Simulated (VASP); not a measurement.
# Y (Pm-3m) in VASP: a series of runs

Y is run at these levels: PBE; tasks: electric field gradients.

Program: VASP 6.6.1. These are calculated values, not measurements. Logs are shortened: lines on timing, memory, paths and dates and some standing lists are left out, and cuts for length are marked.

### Step 1. The cell of the first run

Symmetry: Pm-3m, No. 221, cubic system. The conventional cell has a = 3.210 Å, b = 3.210 Å, c = 3.210 Å, α = 90.00°, β = 90.00°, γ = 90.00°. Within 4.2 Å of Y (site symmetry m-3m) lie 6 Y at 3.21 Å.

This isn't the form of Y at room conditions, which is hcp.

### Step 2. Electric field gradients, PBE (33.09 Å³/atom)

INCAR reads:

```
SYSTEM = Y
ALGO = Normal
EDIFF = 1E-8
ENCUT = 520
GGA = PE
ISIF = 2
ISMEAR = -1
LASPH = .True.
LCHARG = .False.
LEFG = .True.
LREAL = .False.
LWAVE = .False.
NBANDS = 12
NELM = 60
PREC = Accurate
SIGMA = 0.08
```

KPOINTS reads:

```
k-points
0
Gamma
  11 11 11
  0 0 0
```

POSCAR reads:

```
Y
1.0
    3.2104336525      0.0000000000      0.0000000000
    0.0000000000      3.2104336525      0.0000000000
    0.0000000000      0.0000000000      3.2104336525
Y
1
Direct
    0.0000000000      0.0000000000      0.0000000000
```

Potentials or basis: VASP PAW PBE potentials, release 64 (Y_sv).

Launch:

```
$ cat potpaw_PBE.64/Y_sv/POTCAR > POTCAR
$ mpirun -np 1 vasp_std > vasp.out
```

OUTCAR:

```text
SYSTEM = Y
   EDIFF = 1E-8
   ENCUT = 520
   GGA = PE
   ISIF = 2
   ISMEAR = -1
   LASPH = .True.
   LREAL = .False.
   NELM = 60
   PREC = Accurate

 ion  position               nearest neighbor table
   1  0.000  0.000  0.000-

  LATTYP: Found a simple cubic cell.
 ALAT       =     3.2104336525

  Lattice vectors:

 A1 = (   3.2104336525,   0.0000000000,   0.0000000000)
 A2 = (   0.0000000000,   3.2104336525,   0.0000000000)
 A3 = (   0.0000000000,   0.0000000000,   3.2104336525)

Analysis of symmetry for initial positions (statically):
=====================================================================
 Subroutine PRICEL returns:
 Original cell was already a primitive cell.

 Routine SETGRP: Setting up the symmetry group for a
 simple cubic supercell.

 Subroutine GETGRP returns: Found 48 space group operations
 (whereof 48 operations were pure point group operations)
 out of a pool of 48 trial point group operations.

The static configuration has the point symmetry O_h .

Analysis of symmetry for dynamics (positions and initial velocities):
=====================================================================
 Subroutine PRICEL returns:
 Original cell was already a primitive cell.

 Routine SETGRP: Setting up the symmetry group for a
 simple cubic supercell.

 Subroutine GETGRP returns: Found 48 space group operations
 (whereof 48 operations were pure point group operations)
 out of a pool of 48 trial point group operations.

The dynamic configuration has the point symmetry O_h .

 Subroutine INISYM returns: Found 48 space group operations
 (whereof 48 operations are pure point group operations),
 and found     1 'primitive' translations

----------------------------------------------------------------------------------------

                                     Primitive cell

  volume of cell :      33.0896

  direct lattice vectors                    reciprocal lattice vectors
     3.210433652  0.000000000  0.000000000     0.311484400  0.000000000  0.000000000
     0.000000000  3.210433652  0.000000000     0.000000000  0.311484400  0.000000000
[... 126 lines left out ...]
  ---------------------------------------------------
  free energy    TOTEN  =        -5.65631223 eV

  energy without entropy =       -5.60561143  energy(sigma->0) =       -5.63096183

 E-fermi :   2.9652     XC(G=0):  -9.3445

 val. band max:        2.9478320052   @ k =   0.2727   0.0909   0.0909
 cond. band min:       2.9692722686   @ k =   0.3636   0.3636   0.0909
 fundamental gap:      0.0214402634
 Fermi energy:         2.9651765582

 k-point     1 :       0.0000    0.0000    0.0000
  band No.  band energies     occupation
      1     -39.9575      2.00000
      2     -19.5555      2.00000
      3     -19.5555      2.00000
      4     -19.5555      2.00000
      5      -1.5801      2.00000
      6       2.2930      1.99955
      7       2.2930      1.99955
      8       8.4252      0.00000
      9       8.4252      0.00000
     10       8.4252      0.00000
     11      13.4362      0.00000
     12      13.4362      0.00000
[... 331 lines left out ...]
 k-point    24 :       0.2727    0.0909    0.0909
  band No.  band energies     occupation
      1     -39.8988      2.00000
      2     -20.0173      2.00000
      3     -19.5777      2.00000
      4     -19.5706      2.00000
      5       0.0359      2.00000
      6       2.9478      1.10798
      7       3.3901      0.00982
      8       6.3278      0.00000
      9       6.4139      0.00000
     10       7.9959      0.00000
     11      11.0654      0.00000
     12      14.8370      0.00000

 [... further k-points ...]

------------------------ aborting loop because EDIFF is reached ----------------------------------------

  FORCE on cell =-STRESS in cart. coord.  units (eV):
  Direction    XX          YY          ZZ          XY          YZ          ZX
  --------------------------------------------------------------------------------------
  -------------------------------------------------------------------------------------
  Total        0.3042437      0.3042437      0.3042437     -0.0000000     -0.0000000      0.0000000
  in kB       14.7312980     14.7312980     14.7312980     -0.0000000     -0.0000000      0.0000000
  external PRESSURE =      14.7312980 kB  Pullay stress =       0.0000000 kB

 VOLUME and BASIS-vectors are now :
 -----------------------------------------------------------------------------
  energy-cutoff  :      520.00
  volume of cell :       33.09
      direct lattice vectors                 reciprocal lattice vectors
     3.210433652  0.000000000  0.000000000     0.311484400  0.000000000  0.000000000
     0.000000000  3.210433652  0.000000000     0.000000000  0.311484400  0.000000000
     0.000000000  0.000000000  3.210433652     0.000000000  0.000000000  0.311484400

 POSITION                                       TOTAL-FORCE (eV/Angst)
 -----------------------------------------------------------------------------------
      0.00000      0.00000      0.00000         0.000000      0.000000      0.000000
 -----------------------------------------------------------------------------------
    total drift:                               -0.000000      0.000000      0.000000

  FREE ENERGIE OF THE ION-ELECTRON SYSTEM (eV)
  ---------------------------------------------------
  free  energy   TOTEN  =        -5.6563122261 eV

  energy  without entropy=       -5.6056114250  energy(sigma->0) =       -5.63096183

 Electric field gradients (V/A^2)
---------------------------------------------------------------------
 ion       V_xx      V_yy      V_zz      V_xy      V_xz      V_yz
---------------------------------------------------------------------
   1       0.000     0.000    -0.000    -0.000     0.000    -0.000
---------------------------------------------------------------------

 Electric field gradients after diagonalization (V/A^2)
 (convention: |V_zz| > |V_xx| > |V_yy|)
----------------------------------------------------------------------
 ion       V_xx      V_yy      V_zz     asymmetry (V_yy - V_xx)/ V_zz
----------------------------------------------------------------------
   1       0.000     0.000    -0.000       0.387
----------------------------------------------------------------------

           NMR quadrupolar parameters

 Cq : quadrupolar parameter    Cq=e*Q*V_zz/h
 eta: asymmetry parameters     (V_yy - V_xx)/ V_zz
 Q  : nuclear electric quadrupole moment in mb (millibarn)
----------------------------------------------------------------------
 ion       Cq(MHz)       eta       Q (mb)
----------------------------------------------------------------------
   1      -0.000       0.387       1.000
----------------------------------------------------------------------
```

It took 37 s on 1 thread of Intel Xeon 8259CL, shared host; peak memory 0.16 GiB.

What came out:

| Property | Result |
| --- | --- |
| Free energy | -5.6563 eV |
| Pressure | 1.5 GPa |
| Band gap on the k mesh | zero (an odd number of electrons rules out a gap without spin polarisation) |
| Largest electric field gradient by atom | under 0.05 V/Å² on every atom |

### Step 3. Electric field gradients, PBE (33.96 Å³/atom)

This run uses another cell than the first one, of 33.96 Å³/atom.

INCAR reads:

```
ALGO = Normal ; EDIFF = 1E-8
ENCUT = 520 ; GGA = PE
ISIF = 2 ; ISMEAR = -1
LASPH = T ; LCHARG = F
LEFG = T ; LREAL = F
LWAVE = F ; NBANDS = 12
NELM = 100 ; PREC = Accurate
SIGMA = 0.08
```

KPOINTS reads:

```
k-points
0
Gamma
  11 11 11
```

POSCAR reads:

```
Y
1.0
    3.2383518682      0.0000000000      0.0000000000
    0.0000000000      3.2383518682      0.0000000000
    0.0000000000      0.0000000000      3.2383518682
Y
1
Direct
    0.0000000000      0.0000000000      0.0000000000
```

Potentials or basis: VASP PAW PBE potentials, release 64 (Y_sv).

Launch:

```
$ cat potpaw_PBE.64/Y_sv/POTCAR > POTCAR
$ mpirun -np 1 vasp_std > vasp.out
```

OUTCAR:

```text
EDIFF = 1E-8
   ENCUT = 520
   GGA = PE
   ISIF = 2
   ISMEAR = -1
   LASPH = T
   LREAL = F
   NELM = 100
   PREC = Accurate

 ion  position               nearest neighbor table
   1  0.000  0.000  0.000-

  LATTYP: Found a simple cubic cell.
 ALAT       =     3.2383518682

  Lattice vectors:

 A1 = (   3.2383518682,   0.0000000000,   0.0000000000)
 A2 = (   0.0000000000,   3.2383518682,   0.0000000000)
 A3 = (   0.0000000000,   0.0000000000,   3.2383518682)
[... 564 lines left out ...]
    total drift:                                0.000000      0.000000      0.000000

  FREE ENERGIE OF THE ION-ELECTRON SYSTEM (eV)
  ---------------------------------------------------
  free  energy   TOTEN  =        -5.6621773269 eV

  energy  without entropy=       -5.6106696432  energy(sigma->0) =       -5.63642349

 Electric field gradients (V/A^2)
---------------------------------------------------------------------
 ion       V_xx      V_yy      V_zz      V_xy      V_xz      V_yz
---------------------------------------------------------------------
   1      -0.000    -0.000     0.000    -0.000     0.000    -0.000
---------------------------------------------------------------------

 Electric field gradients after diagonalization (V/A^2)
 (convention: |V_zz| > |V_xx| > |V_yy|)
----------------------------------------------------------------------
 ion       V_xx      V_yy      V_zz     asymmetry (V_yy - V_xx)/ V_zz
----------------------------------------------------------------------
   1      -0.000    -0.000     0.000       0.399
----------------------------------------------------------------------

           NMR quadrupolar parameters

 Cq : quadrupolar parameter    Cq=e*Q*V_zz/h
 eta: asymmetry parameters     (V_yy - V_xx)/ V_zz
 Q  : nuclear electric quadrupole moment in mb (millibarn)
----------------------------------------------------------------------
 ion       Cq(MHz)       eta       Q (mb)
----------------------------------------------------------------------
   1       0.000       0.399       1.000
----------------------------------------------------------------------
```

OSZICAR:

```text
N       E                     dE             d eps       ncg     rms          rms(c)
DAV:   1     0.247089353712E+02    0.24709E+02   -0.56207E+03  1344   0.834E+02
DAV:   2    -0.444824383469E+01   -0.29157E+02   -0.28302E+02  1596   0.162E+02
DAV:   3    -0.585016984969E+01   -0.14019E+01   -0.13335E+01  1980   0.219E+01
DAV:   4    -0.587680235666E+01   -0.26633E-01   -0.26597E-01  1576   0.294E+00
DAV:   5    -0.587744855694E+01   -0.64620E-03   -0.64617E-03  1780   0.325E-01    0.190E+01
DAV:   6    -0.569143034767E+01    0.18602E+00   -0.21608E-01  1504   0.291E+00    0.115E+01
DAV:   7    -0.566589760885E+01    0.25533E-01   -0.27254E-01  1652   0.322E+00    0.984E-01
DAV:   8    -0.566248878507E+01    0.34088E-02   -0.44507E-02  1516   0.151E+00    0.472E-01
DAV:   9    -0.566226217578E+01    0.22661E-03   -0.11305E-03  1556   0.296E-01    0.128E-01
DAV:  10    -0.566218805742E+01    0.74118E-04   -0.32460E-04  1588   0.145E-01    0.266E-02
DAV:  11    -0.566217789054E+01    0.10167E-04   -0.57577E-05  1528   0.550E-02    0.216E-02
DAV:  12    -0.566217763304E+01    0.25750E-06   -0.29250E-06  1548   0.142E-02    0.600E-03
DAV:  13    -0.566217740975E+01    0.22329E-06   -0.29132E-07  1928   0.318E-03    0.178E-03
DAV:  14    -0.566217735215E+01    0.57606E-07   -0.10766E-08  1412   0.869E-04    0.645E-04
DAV:  15    -0.566217732840E+01    0.23748E-07   -0.23851E-09   832   0.347E-04    0.295E-05
DAV:  16    -0.566217732687E+01    0.15327E-08   -0.42933E-10   768   0.129E-04
   1 F= -.56621773E+01 E0= -.56364235E+01  d E =-.515077E-01
```

stdout:

```text
POSCAR found type information on POSCAR Y
 POSCAR found :  1 types and       1 ions
 scaLAPACK will be used
 LDA part: xc-table for (Slater+PW92), standard interpolation
 POSCAR, INCAR and KPOINTS ok, starting setup
 FFT: planning ... GRIDC
 FFT: planning ... GRID_SOFT
 FFT: planning ... GRID
 WAVECAR not read
 entering main loop
ion   1
```

Run time: 38 s. Hardware: 1 thread of Intel Xeon 8259CL, shared host; peak memory 0.16 GiB.

Results:

```yaml
Free_energy: -5.6622 eV
Pressure: 0.7 GPa
Band_gap_on_the_k_mesh: zero (an odd number of electrons rules out a gap without spin polarisation)
Largest_electric_field_gradient_by_atom: under 0.05 V/Å² on every atom
```

The gap in the log of VASP goes by the Fermi energy; the results here count the filled bands.